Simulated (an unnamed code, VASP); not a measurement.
**AlNi in VASP and in the unnamed code**

INCAR

```
ALGO = Normal
DIPOL = 0.5 0.5 0.500
EDIFF = 1E-6
ENCUT = 520
GGA = PS
IDIPOL = 3
ISIF = 2
ISMEAR = 0
LASPH = T
LCHARG = F
LDIPOL = T
LREAL = F
LWAVE = F
NBANDS = 44
NELM = 100
PREC = Accurate
SIGMA = 0.1
```

KPOINTS

```
k-points
0
Gamma
  9 9 1
```

Contents of POSCAR:

```
AlNi
1.0
    4.0477133414      0.0000000000      0.0000000000
   -2.0238566707      3.5054225809      0.0000000000
    0.0000000000      0.0000000000     22.4361242336
Ni Al
5 5
Direct
    0.3333333333      0.6666666667      0.3342823351
    0.0000000000      0.0000000000      0.4079346306
    0.6666666667      0.3333333333      0.4815869261
    0.3333333333      0.6666666667      0.5552392216
    0.0000000000      0.0000000000      0.6288915171
    0.6666666667      0.3333333333      0.3711084829
    0.3333333333      0.6666666667      0.4447607784
    0.0000000000      0.0000000000      0.5184130739
    0.6666666667      0.3333333333      0.5920653694
    0.3333333333      0.6666666667      0.6657176649
```

Input for the unnamed code:

```yaml
crystal:
  lattice:
    - [4.0477133414, 0.0, 0.0]
    - [-2.0238566707, 3.5054225809, 0.0]
    - [0.0, 0.0, 22.4361242336]
  atoms:
    - { symbol: Ni, position: [0.3333333333, 0.6666666667, 0.3342823351] }
    - { symbol: Al, position: [0.6666666667, 0.3333333333, 0.3711084829] }
    - { symbol: Ni, position: [0.0, 0.0, 0.4079346306] }
    - { symbol: Al, position: [0.3333333333, 0.6666666667, 0.4447607784] }
    - { symbol: Ni, position: [0.6666666667, 0.3333333333, 0.4815869261] }
    - { symbol: Al, position: [0.0, 0.0, 0.5184130739] }
    - { symbol: Ni, position: [0.3333333333, 0.6666666667, 0.5552392216] }
    - { symbol: Al, position: [0.6666666667, 0.3333333333, 0.5920653694] }
    - { symbol: Ni, position: [0.0, 0.0, 0.6288915171] }
    - { symbol: Al, position: [0.3333333333, 0.6666666667, 0.6657176649] }
basis:
  ecutwfc: 420
kpoints:
  mp_grid: { grid: [9, 9, 1] }
hamiltonian:
  xc: pbesol
scf:
  occupations: { method: gaussian, width: 0.1 }
output:
  forces: true
  stress: true
  eigenvalues: true
efield:
  axis: 3
  dipole_correction: true
  ramp_width: 0.04
```

Alike in both runs: task single point; functional PBEsol; k mesh 9 × 9 × 1; occupations gaussian, width 0.1 eV; no spin polarisation.

|  | VASP | unnamed code |
| --- | --- | --- |
| version | VASP 6.6.1 | unnamed code |
| potentials or method | VASP PAW PBE potentials, release 64 (Ni, Al) | scalar-relativistic, plane waves, PAW |
| plane-wave cutoff (eV) | 520 | 420 |
| valence electrons in the cell | 65 | 105 |

|  | VASP | unnamed code | unnamed code less VASP |
| --- | --- | --- | --- |
| gap on the k mesh at the Fermi level (eV) | none | none | - |
| rms of the force components (eV/Å) | 0.339 | 0.345 | +0.0058 |

VASP's potentials were made for PBE, not for PBEsol. A gap of «none» marks a metal or a gap that the smearing closes. VASP's potentials hold 65 valence electrons a cell and the unnamed code's 105, so a difference there can come from the potentials and not from the codes.

Cost of the runs:

- unnamed code: 18 s of wall time on 2 threads of an Arm Neoverse V1, started by `dft run input.yaml --threads 2 --pin off --max-ram 5120MiB --backend cpu --events-out ev --progress --plain --runs-dir out`.

Each time is that of a single run on a shared host, so it is rough. A time includes anything else that the run computed. The unnamed code was a development build.
